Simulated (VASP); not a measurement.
# BN (Fmm2) in VASP: settings compared

The runs below take BN through dielectric tensor, elastic constants, electric field gradients, with PBEsol, PBE.

All numbers are computed with VASP 6.6.1; they aren't measurements. Logs are shortened: lines on timing, memory, paths and dates and some standing lists are left out, and cuts for length are marked.

## (1) The cell of the first run

It takes space group Fmm2 (No. 42, orthorhombic). The conventional cell has a = 2.503 Å, b = 6.991 Å, c = 4.332 Å, α = 90.00°, β = 90.00°, γ = 90.00°. Within 1.9 Å of N (site symmetry mm2) lie 3 B at 1.44 Å. B (site symmetry mm2) has 3 N at 1.44 Å within 1.9 Å.

## (2) Dielectric tensor, PBEsol

Contents of INCAR:

```
PREC     = Accurate       # precision mode
ENCUT    = 520            # plane-wave cutoff, eV
EDIFF    = 1E-8           # SCF threshold, eV
ISMEAR   = 0              # smearing method
SIGMA    = 0.01           # smearing width, eV
LREAL    = F              # projectors in reciprocal space
LASPH    = T              # aspherical terms in the spheres
NELM     = 100            # most SCF steps
ALGO     = Normal         # electronic algorithm
ISIF     = 2              # what is computed and relaxed
LWAVE    = F              # write WAVECAR
LCHARG   = F              # write CHGCAR
GGA      = PS             # functional
LEPSILON = T              # dielectric tensor by DFPT
```

Contents of KPOINTS:

```
regular mesh
0
Gamma
  13 13 13
```

Contents of POSCAR:

```
BN
1.0
    0.0000000000      3.4953158300      2.1660912400
    1.2516321000      0.0000000000      2.1660912400
    1.2516321000      3.4953158300      0.0000000000
N B
1 1
Direct
    0.6666513400      0.6666513400      0.3333486600
    0.0000486500      0.0000486500      0.9999513500
```

Potentials or basis: VASP PAW PBE potentials, release 64 (N, B).

The run is started by

```console
> cat potpaw_PBE.64/N/POTCAR potpaw_PBE.64/B/POTCAR > POTCAR
> mpirun -np 1 vasp_std > vasp.out
```

OUTCAR:

```text
PREC = Accurate
   ENCUT = 520
   EDIFF = 1E-8
   ISMEAR = 0
   LREAL = F
   LASPH = T
   NELM = 100
   ISIF = 2
   GGA = PS
   LEPSILON = T

 ion  position               nearest neighbor table
   1  0.667  0.667  0.333-   2 1.44   2 1.44   2 1.44
   2  0.000  0.000  1.000-   1 1.44   1 1.44   1 1.44

  LATTYP: Found a face centered orthorhombic cell.
 ALAT       =     2.5032642000
 B/A-ratio  =     1.7306133647
 C/A-ratio  =     2.7926064137

  Lattice vectors:

 A1 = (   0.0000000000,   3.4953158300,   2.1660912400)
 A2 = (  -1.2516321000,   3.4953158300,   0.0000000000)
 A3 = (  -1.2516321000,   0.0000000000,   2.1660912400)

Analysis of symmetry for initial positions (statically):
=====================================================================
 Subroutine PRICEL returns:
 Original cell was already a primitive cell.

 Routine SETGRP: Setting up the symmetry group for a
 face centered orthorhombic supercell.

 Subroutine GETGRP returns: Found  4 space group operations
 (whereof  4 operations were pure point group operations)
 out of a pool of  8 trial point group operations.

The static configuration has the point symmetry C_2v.

Analysis of symmetry for dynamics (positions and initial velocities):
=====================================================================
 Subroutine PRICEL returns:
 Original cell was already a primitive cell.

 Routine SETGRP: Setting up the symmetry group for a
 face centered orthorhombic supercell.

 Subroutine GETGRP returns: Found  4 space group operations
 (whereof  4 operations were pure point group operations)
 out of a pool of  8 trial point group operations.

The dynamic configuration has the point symmetry C_2v.

 Subroutine INISYM returns: Found  4 space group operations
 (whereof  4 operations are pure point group operations),
 and found     1 'primitive' translations

----------------------------------------------------------------------------------------

                                     Primitive cell

  volume of cell :      18.9526

  direct lattice vectors                    reciprocal lattice vectors
     0.000000000  3.495315830  2.166091240    -0.399478409  0.143048590  0.230830535
     1.251632100  0.000000000  2.166091240     0.399478409 -0.143048590  0.230830535
     1.251632100  3.495315830  0.000000000     0.399478409  0.143048590 -0.230830535

  length of vectors
     4.112077822  2.501706252  3.712656147     0.483041027  0.483041027  0.483041027

  position of ions in fractional coordinates (direct lattice)
     0.666651340  0.666651340  0.333348660
     0.000048650  0.000048650  0.999951350

  ion indices of the primitive-cell ions
   primitive index   ion index
                 1           1
                 2           2

----------------------------------------------------------------------------------------

 KPOINTS: regular mesh

Automatic generation of k-mesh.
 Grid dimensions read from file:
 generate k-points for:   13   13   13

 Generating k-lattice:

  Cartesian coordinates                     Fractional coordinates (reciprocal lattice)
    -0.030729108  0.011003738  0.017756195     0.076923077  0.000000000  0.000000000
     0.030729108 -0.011003738  0.017756195     0.000000000  0.076923077  0.000000000
     0.030729108  0.011003738 -0.017756195    -0.000000000 -0.000000000  0.076923077

  Length of vectors
     0.037157002  0.037157002  0.037157002

  Shift w.r.t. Gamma in fractional coordinates (k-lattice)
     0.000000000  0.000000000  0.000000000

 Subroutine IBZKPT returns following result:
 ===========================================

 Found    343 irreducible k-points:
[... 71 lines left out ...]
   GGA     = PS    functional components
   LHFCALC =     F    Hartree Fock is set to
   AEXX    =    0.0000 exact exchange contribution
   IVDW    =     0    specifies the selected vdW correction
   LEPSILON=     T    determine dielectric tensor
   LRPA    =     F    only Hartree local field effects (RPA)
 non-spin polarized calculation
 Gauss-broadening in eV      SIGMA  =   0.01
  energy-cutoff  :      520.00
  volume of cell :       18.95
 maximum number of plane-waves:       527
   NGX = 15   NGY =  9   NGZ = 13

--------------------------------------- Ionic step        1  -------------------------------------------

 number of electron       8.0000000 magnetization

 E-fermi :   1.9868     XC(G=0):  -9.9639

 val. band max:        1.8976331853   @ k =   0.4615  -0.3846   0.1538
 cond. band min:       5.6885448693   @ k =   0.0000   0.4615   0.4615
 fundamental gap:      3.7909116840
 Fermi energy:         1.9867908143

 k-point     1 :       0.0000    0.0000    0.0000
  band No.  band energies     occupation
      1     -15.9311      2.00000
      2      -2.6123      2.00000
      3       0.5021      2.00000
      4       0.5093      2.00000
      5       6.5680      0.00000
      6      13.3656      0.00000
      7      13.4265      0.00000
      8      14.8409      0.00000
[... 243 lines left out ...]
 k-point    24 :       0.4615    0.1538   -0.0000
  band No.  band energies     occupation
      1     -13.1392      2.00000
      2      -5.8733      2.00000
      3      -3.1975      2.00000
      4       0.5428      2.00000
      5       7.7236      0.00000
      6      12.0096      0.00000
      7      14.4824      0.00000
      8      17.4926      0.00000

 [... further k-points ...]

  FORCE on cell =-STRESS in cart. coord.  units (eV):
  Direction    XX          YY          ZZ          XY          YZ          ZX
  --------------------------------------------------------------------------------------
  -------------------------------------------------------------------------------------
  Total        0.1448891      0.0083852      0.1496937      0.0000000      0.0000000      0.0000000
  in kB       12.2483184      0.7088478     12.6544814      0.0000000      0.0000000      0.0000000
  external PRESSURE =       8.5372159 kB  Pullay stress =       0.0000000 kB

 VOLUME and BASIS-vectors are now :
 -----------------------------------------------------------------------------
  energy-cutoff  :      520.00
  volume of cell :       18.95
      direct lattice vectors                 reciprocal lattice vectors
     0.000000000  3.495315830  2.166091240    -0.399478409  0.143048590  0.230830535
     1.251632100  0.000000000  2.166091240     0.399478409 -0.143048590  0.230830535
     1.251632100  3.495315830  0.000000000     0.399478409  0.143048590 -0.230830535

 POSITION                                       TOTAL-FORCE (eV/Angst)
 -----------------------------------------------------------------------------------
      1.25163      3.49532      2.88806         0.000000      0.000000     -0.010098
      1.25163      3.49532      0.00021         0.000000      0.000000      0.010098
 -----------------------------------------------------------------------------------
    total drift:                                0.000006     -0.000011     -0.000064

  FREE ENERGIE OF THE ION-ELECTRON SYSTEM (eV)
  ---------------------------------------------------
  free  energy   TOTEN  =       -18.2832925982 eV

  energy  without entropy=      -18.2832925982  energy(sigma->0) =      -18.28329260

 HEAD OF MICROSCOPIC STATIC DIELECTRIC TENSOR (INDEPENDENT PARTICLE, excluding Hartree and local field effects)
 ------------------------------------------------------
           4.760634     0.000000     0.000000
           0.000000     2.852113     0.000000
           0.000000     0.000000     4.785057
 ------------------------------------------------------

 Free energy of the ion-electron system (eV)
  ---------------------------------------------------
  ---------------------------------------------------
  free energy    TOTEN  =        -0.20212522 eV

  energy without entropy =       -0.20212522

------------------------ aborting loop because EDIFF is reached ----------------------------------------

--------------------------------------- Ionic step        2  -------------------------------------------

------------------------ aborting loop because EDIFF is reached ----------------------------------------

--------------------------------------- Ionic step        3  -------------------------------------------

 Free energy of the ion-electron system (eV)
  ---------------------------------------------------
  ---------------------------------------------------
  free energy    TOTEN  =        -0.20359791 eV

  energy without entropy =       -0.20359791

------------------------ aborting loop because EDIFF is reached ----------------------------------------

 PIEZOELECTRIC TENSOR FIELD DIRECTION 3  (e Angst)
 -----------------------------------------------------------------------------
    -1.25221  0.00000  0.00000           ( -0.00346  0.00000  0.00000)
     0.00000 -0.02258  0.00000           (  0.00000 -0.00018  0.00000)
     0.00000  0.00000  1.26998           (  0.00000  0.00000  0.00334)

 PIEZOELECTRIC TENSOR FIELD DIRECTION 3  (C/m^2)
 -----------------------------------------------------------------------------
    -1.05857  0.00000  0.00000
     0.00000 -0.01909  0.00000
     0.00000  0.00000  1.07359

 MACROSCOPIC STATIC DIELECTRIC TENSOR (including local field effects in DFT)
 ------------------------------------------------------
           4.648981     0.000000     0.000000
           0.000000     2.488877     0.000000
           0.000000     0.000000     4.671155
 ------------------------------------------------------

 PIEZOELECTRIC TENSOR (including local field effects)  for field in x, y, z        (e  Angst)
          XX          YY          ZZ          XY          YZ          ZX
  --------------------------------------------------------------------------------
  x     0.00000     0.00000     0.00000     0.00000     0.00000    -1.25715
  y     0.00000     0.00000     0.00000     0.00000    -0.04267     0.00000
  z    -1.25221    -0.02258     1.26998     0.00000     0.00000     0.00000

 PIEZOELECTRIC TENSOR (including local field effects)  for field in x, y, z        (C/m^2)
          XX          YY          ZZ          XY          YZ          ZX
  --------------------------------------------------------------------------------
  x     0.00000     0.00000     0.00000     0.00000     0.00000    -1.06274
  y     0.00000     0.00000     0.00000     0.00000    -0.03607     0.00000
  z    -1.05857    -0.01909     1.07359     0.00000     0.00000     0.00000

 BORN EFFECTIVE CHARGES (including local field effects) (in |e|, cummulative output)
 ---------------------------------------------------------------------------------
 ion    1
    1    -2.70205     0.00000     0.00000
    2     0.00000    -0.62494     0.00000
    3     0.00000     0.00000    -2.70152
 ion    2
    1     2.70205     0.00000     0.00000
    2     0.00000     0.62494     0.00000
    3     0.00000     0.00000     2.70152
```

Run time: 4.8 min. Hardware: 1 thread of Intel Xeon Platinum 8375C at 2.90GHz (Ice Lake), shared host; peak memory 0.39 GiB.

Results:

```yaml
Band_gap_on_the_k_mesh: 3.79 eV, indirect (least direct gap 4.59 eV)
Electronic_dielectric_tensor_diagonal: 4.65, 2.49, 4.67
Born_charges_mean_of_the_diagonal: N -2.01; B +2.01 e
```

Electronic dielectric tensor:
```
4.65 0.00 0.00
0.00 2.49 0.00
0.00 0.00 4.67
```

Born effective charge tensors (e):
atom 1, N
```
-2.70  0.00  0.00
 0.00 -0.62  0.00
 0.00  0.00 -2.70
```
atom 2, B
```
2.70 0.00 0.00
0.00 0.62 0.00
0.00 0.00 2.70
```

Caveat: the PAW data sets were made with another functional, which shifts forces and pressure a little.

## (3) Elastic constants, PBEsol

Contents of INCAR:

```
SYSTEM = BN
PREC = Accurate
ENCUT = 600
EDIFF = 1E-8
ISMEAR = 0
SIGMA = 0.01
LREAL = .FALSE.
LASPH = .TRUE.
NELM = 100
ALGO = Normal
ISIF = 3
LWAVE = .FALSE.
LCHARG = .FALSE.
GGA = PS
NBANDS = 11
IBRION = 6
NFREE = 2
POTIM = 0.015
NSW = 1
```

Contents of KPOINTS:

```
regular mesh
0
G
  10 10 10
  0 0 0
```

POSCAR is that of step 2.

Potentials or basis: VASP PAW PBE potentials, release 64 (N, B).

The run is started by

```console
> cat potpaw_PBE.64/N/POTCAR potpaw_PBE.64/B/POTCAR > POTCAR
> mpirun -np 1 vasp_std > vasp.out
```

Wall time 11 min (1 thread of Intel Xeon Platinum 8375C at 2.90GHz (Ice Lake), shared host); peak memory 0.32 GiB.

The run converged. Its results:

- Voigt bulk modulus: 232 GPa
- Highest phonon frequency at Γ, LO-TO splitting left out: 1368 cm⁻¹

Phonon frequencies in cm⁻¹ (negative: imaginary):
```tsv
q point	frequencies
(0.000, 0.000, 0.000)	0 0 0 757 1367 1368
```

Elastic tensor in Voigt notation (GPa, in the Cartesian axes of the cell as first typed):
```
839   3 198   0   0   0
  3  11  -3   0   0   0
198  -3 843   0   0   0
  0   0   0  -2   0   0
  0   0   0   0 321   0
  0   0   0   0   0   5
```

Clamped-ion elastic tensor (GPa):
```
874   3 163   0   0   0
  3  11  -2   0   0   0
163  -2 878   0   0   0
  0   0   0  -2   0   0
  0   0   0   0 356   0
  0   0   0   0   0   5
```

On the elastic constants: the pressures along x, y and z are 1.0, −0.05 and 1.1 GPa, from the first "in kB" line of OUTCAR. That line isn't among those quoted here. By the convention of its IBRION = 6 tables, VASP leaves the pressure out of the nine constants of the upper-left block (C11, C12, …, C33). The slopes of stress against strain, which give the moduli and decide stability, include it. So each of those nine had the mean of the pressures along its two axes added, and the others, such as C44, are unchanged. For a stress that isn't hydrostatic this is approximate, and the constants may still be off by about 1.1 GPa. That makes C11 839 GPa in place of 838.

Caveat: the elastic tensor has a negative eigenvalue, so either the cell is unstable as it stands or the mesh is too thin; the PAW data sets were made with another functional, which shifts forces and pressure a little.

(Continued in part 2 of 2.)
